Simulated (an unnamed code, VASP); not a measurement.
SnGeTe2 in VASP and in the unnamed code

POSCAR

```
SnGeTe2
1.0
    2.2237410061      1.2838774685      7.2881168050
   -2.2237410061      1.2838774685      7.2881168050
    0.0000000000     -2.5677549369      7.2881168050
Ge Sn Te
1 1 2
Direct
    1.0000000000      0.0000000000      0.0000000000
    0.5000000000      0.5000000000      0.5000000000
    0.2557924949      0.2557924949      0.2557924949
    0.7442075051      0.7442075051      0.7442075051
```

Contents of INCAR.step1:

```
PREC = Accurate
ENCUT = 520
ISMEAR = 0
SIGMA = 0.01
LREAL = F
LASPH = T
NELM = 60
NBANDS = 28
GGA = PE
ALGO = Normal
EDIFF = 1E-4
LWAVE = T
LCHARG = F
```

The input INCAR.step2:

```
PREC = Accurate
ENCUT = 520
EDIFF = 1E-6
ISMEAR = 0
SIGMA = 0.01
LREAL = F
LASPH = T
NELM = 60
ALGO = Normal
ISIF = 2
LWAVE = F
LCHARG = F
METAGGA = R2SCAN
LMIXTAU = T
NBANDS = 28
ISTART = 1
```

File KPOINTS:

```
Automatic mesh
0
Gamma
  6 6 6
```

Input for the unnamed code:

```yaml
crystal:
  lattice:
    - [2.2237410061, 1.2838774685, 7.288116805]
    - [-2.2237410061, 1.2838774685, 7.288116805]
    - [0.0, -2.5677549369, 7.288116805]
  atoms:
    - { symbol: Ge, position: [1.0, 0.0, 0.0] }
    - { symbol: Sn, position: [0.5, 0.5, 0.5] }
    - { symbol: Te, position: [0.2557924949, 0.2557924949, 0.2557924949] }
    - { symbol: Te, position: [0.7442075051, 0.7442075051, 0.7442075051] }
kpoints:
  mp_grid: { grid: [6, 6, 6] }
hamiltonian:
  xc: r2scan
scf:
  occupations: { method: fixed }
  n_extra_bands: 5
output:
  forces: true
  stress: true
  eigenvalues: true
```

Alike in both runs: task single point; functional r2SCAN; k mesh 6 × 6 × 6; no spin polarisation.

```csv
,VASP,unnamed code
version,VASP 6.6.1,unnamed code
potentials or method,"VASP PAW PBE potentials, release 64 (Ge_d, Sn_d, Te)","plane waves, PAW"
plane-wave cutoff (eV),520,500
occupations,"gaussian, width 0.01 eV",fixed
valence electrons in the cell,40,60
```

The unnamed code gave:

* gap on the k mesh at the Fermi level (eV): 0.46
* pressure (GPa): -2.5
* rms of the force components (eV/Å): 0.004

**Question.** Which values does VASP return?

**Answer.** gap on the k mesh at the Fermi level (eV): 0.46; pressure (GPa): -2.5; rms of the force components (eV/Å): 0.002.

VASP's potentials were made for PBE, not for r2SCAN. Atom by atom the forces differ by 0.002 eV/Å (rms over components). VASP's potentials hold 40 valence electrons a cell and the unnamed code's 60, so a difference there can come from the potentials and not from the codes.

Neither program's run includes spin-orbit coupling.

How long it took:

- unnamed code: 9.9 s of wall time on 2 threads of an Arm Neoverse V1, started by `dft run input.yaml --threads 2 --pin off --max-ram 2764MiB --backend cpu --events-out ev --progress --plain --runs-dir out`.

Each run was timed once on a host shared with other jobs, which can slow it. A time includes anything else that the run computed. The unnamed code was a development build.
